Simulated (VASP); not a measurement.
A run of VASP 6.6.1 is set up as follows.

INCAR

```
  ALGO = Normal
  EDIFF = 1E-8
  ENCUT = 500
  GGA = PS
  GGA_COMPAT = False
  IBRION = 6
  ISIF = 3
  ISMEAR = -1
  LASPH = True
  LCHARG = True
  LREAL = False
  LWAVE = False
  NBANDS = 12
  NELM = 120
  NFREE = 2
  NSW = 1
  POTIM = 0.015
  PREC = Accurate
  SIGMA = 0.05
```

File KPOINTS:

```
k-points
0
Gamma
  10 10 10
```

The input POSCAR:

```
Nb
1.0
   -1.6639500000      1.6639500000      1.6639500000
    1.6639500000     -1.6639500000      1.6639500000
    1.6639500000      1.6639500000     -1.6639500000
Nb
1
Direct
    0.0000000000      0.0000000000      0.0000000000
```

Potentials or basis: VASP PAW PBE potentials, release 64 (Nb_sv).

Launch:

```console
$ cat potpaw_PBE.64/Nb_sv/POTCAR > POTCAR
$ mpirun -np 1 vasp_std > vasp.out
```

(1) Estimate the elastic constants C11, C12, C44.

(2) What does it give for the Voigt bulk modulus?

Answers

(1) 186, 125, -3 GPa.

(2) 146 GPa.

On the elastic constants: the cell is under a tension of 8.4 GPa (a pressure of −8.4 GPa), the mean of the first three numbers on the first "in kB" line of OUTCAR. With IBRION = 6, VASP's tables follow a convention in which the nine constants of the upper-left block (C11, C12, …, C33) lack the cell's pressure, while stability, moduli and sound speeds follow from the slopes of stress against strain, which include it. So 8.4 GPa was taken from those nine, and the others, such as C44, are unchanged. That makes C11 186 GPa in place of 194, and the Voigt bulk modulus 146 GPa in place of 154.

Caveat: the cell is under stress, which shifts elastic constants; the elastic tensor has a negative eigenvalue, so either the cell is unstable as it stands or the mesh is too thin; the PAW data sets were made with another functional, which shifts forces and pressure a little.

Run time: the PBEsol elastic-constant run behind this took 3.8 min of wall time on one MPI rank of AMD EPYC 9R45 (Zen 5). The host was shared with other jobs.
